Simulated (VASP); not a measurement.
A run of VASP 6.6.1 is set up as follows.

File INCAR:

```
PREC = Accurate ; ENCUT = 520
EDIFF = 1E-7 ; ISMEAR = 0
SIGMA = 0.1 ; LREAL = F
LASPH = T ; NELM = 80
ALGO = Normal ; ISIF = 2
LWAVE = F ; LCHARG = T
GGA = PE ; LELF = T
LVHAR = T ; NBANDS = 44
```

The input KPOINTS:

```
Automatic mesh
0
Gamma
  6 6 6
```

POSCAR

```
Hf2ZrTe6
1.0
    6.8949093881      0.0000000000      0.0000000000
   -3.4474546941      5.9711666869      0.0000000000
    0.0000000000      0.0000000000      7.1580498124
Zr Hf Te
1 2 6
Direct
    0.0000000000      0.0000000000      0.0000000000
    0.6666666667      0.3333333333      0.0000000000
    0.3333333333      0.6666666667      0.0000000000
    0.3354684161      0.3354684161      0.7516507334
    0.0000000000      0.6645315839      0.7516507334
    0.6645315839      0.0000000000      0.7516507334
    0.0000000000      0.3354684161      0.2483492666
    0.6645315839      0.6645315839      0.2483492666
    0.3354684161      0.0000000000      0.2483492666
```

Potentials or basis: VASP PAW PBE potentials, release 64 (Zr_sv, Hf_pv, Te).

Command:

```bash
$ cat potpaw_PBE.64/Zr_sv/POTCAR potpaw_PBE.64/Hf_pv/POTCAR potpaw_PBE.64/Te/POTCAR > POTCAR
$ mpirun -np 1 vasp_std > vasp.out
```

Question: Estimate the pressure.

Answer: -0.1 GPa.

Question: What does it give for the band gap on the k mesh?

Answer: Zero (band 34 reaches 5.35 eV, above the bottom of band 35 at 4.83 eV).

Question: What does it give for the largest force?

Answer: 0.021 eV/Å.

Forces in eV/Å, atoms in the order of the input:
```
Zr   0.000  0.000  0.000
Hf   0.000  0.000  0.000
Hf   0.000  0.000  0.000
Te   0.008  0.014  0.013
Te   0.008 -0.014  0.013
Te  -0.017  0.000  0.013
Te  -0.008  0.014 -0.013
Te  -0.008 -0.014 -0.013
Te   0.017  0.000 -0.013
```

Caveat: spin-orbit coupling is left out, which moves the levels of the heavy elements; this functional lacks dispersion, which binds the layers, so the pressure and a relaxed spacing across them are unreliable.

The PBE single point behind this (9 atoms in its input) needed 12 min on one MPI rank of Intel Xeon 6975P-C. The host was shared, so the time is rough.
